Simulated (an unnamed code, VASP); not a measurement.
GeSO in VASP and in the unnamed code

```
Ge O S
1.0
     3.10786    0.00000    0.00000
    -1.55393    2.74641    0.00000
     0.00000    0.00000   32.00000
Ge O S
1 1 1
Direct
  0.99707 0.99414 0.50524
  0.33686 0.67371 0.53472
  0.66607 0.33215 0.46004
```

Change from the starting cell: strain along x -0.020, atoms relaxed.

Alike in both runs: functional PBE; dispersion D3(BJ); k mesh 15 × 15 × 1; occupations gaussian, width 0.02 eV; no spin polarisation.

The unnamed code relaxed the structure, and its values are those at the end. VASP's run is a single point on that final structure, the one shown.

|  | VASP | unnamed code |
| --- | --- | --- |
| version | VASP 6.6.1 | unnamed code |
| potentials or method | VASP PAW PBE potentials, release 64 (Ge_d, O, S) | scalar-relativistic, plane waves, PAW |
| plane-wave cutoff (eV) | 520 | 420 |
| valence electrons in the cell | 26 | 26 |

```tsv
	VASP	unnamed code	unnamed code less VASP
gap on the k mesh at the Fermi level (eV)	0.39	0.40	+0.016
least direct gap on the mesh (eV)	0.39	0.40	+0.016
rms of the force components (eV/Å)	0.026	0.000	-0.0254
```

The unnamed code's warnings: stress scf threshold loose.
